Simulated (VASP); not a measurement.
Here is a VASP 6.6.1 calculation.

Contents of INCAR:

```
SYSTEM = SnGe2
PREC     = Accurate       ! precision mode
ENCUT    = 500            ! plane-wave cutoff, eV
EDIFF    = 1E-7           ! SCF threshold, eV
ISMEAR   = 0              ! smearing method
SIGMA    = 0.2            ! smearing width, eV
LREAL    = .False.        ! projectors in reciprocal space
LASPH    = .True.         ! aspherical terms in the spheres
NELM     = 120            ! most SCF steps
ALGO     = Normal         ! electronic algorithm
ISIF     = 3              ! what is computed and relaxed
LWAVE    = .False.        ! write WAVECAR
LCHARG   = .False.        ! write CHGCAR
GGA      = PE             ! functional
IBRION   = 2              ! ionic algorithm
NSW      = 36             ! ionic steps
EDIFFG   = -0.08          ! ionic threshold
GGA_COMPAT= .False.      
NELMIN   = 4
```

File KPOINTS:

```
Automatic mesh
0
Gamma
  5 5 5
  0 0 0
```

The input POSCAR:

```
SnGe2
1.0
    4.4739622900      0.0000000000      0.0000000000
   -2.2369811500      3.8745650000      0.0000000000
    0.0000000000      0.0000000000      4.0161600200
Sn Ge
1 2
Direct
    0.0000000000      0.0000000000      0.5000000000
    0.3333333300      0.6666666700      0.5000000000
    0.6666666700      0.3333333300      0.5000000000
```

Potentials or basis: VASP PAW PBE potentials, release 64 (Sn_d, Ge_d).

Run with:

```sh
$ cat potpaw_PBE.64/Sn_d/POTCAR potpaw_PBE.64/Ge_d/POTCAR > POTCAR
$ mpirun -np 1 vasp_std > vasp.out
```

Q: What does it give for the relaxed cell?

A: a = 5.263 Å, b = 5.263 Å, c = 2.832 Å, α = 90.00°, β = 90.00°, γ = 120.00°.

Q: Predict the band gap on the k mesh.

A: Zero (bands 21 and 22 overlap by 4.65 eV).

Q: Estimate the relaxed volume.

A: 22.64 Å³/atom.

Q: Predict the space group after relaxing (to 0.1 Å).

A: P6/mmm (No. 191).

Stress tensor (GPa, compression positive):
```
 0.32  0.00  0.00
 0.00  0.32  0.00
 0.00  0.00 -0.28
```

Caveat: a cell axis changed by over 15 % at a fixed basis, so the end point is rough; spin-orbit coupling is left out, which moves the levels of the heavy elements.

Timing: the PBE cell relaxation behind this (3 atoms in its input) needed 5.1 min of wall time on one MPI rank of Intel Xeon (Emerald Rapids). The host was shared, so the time is rough.
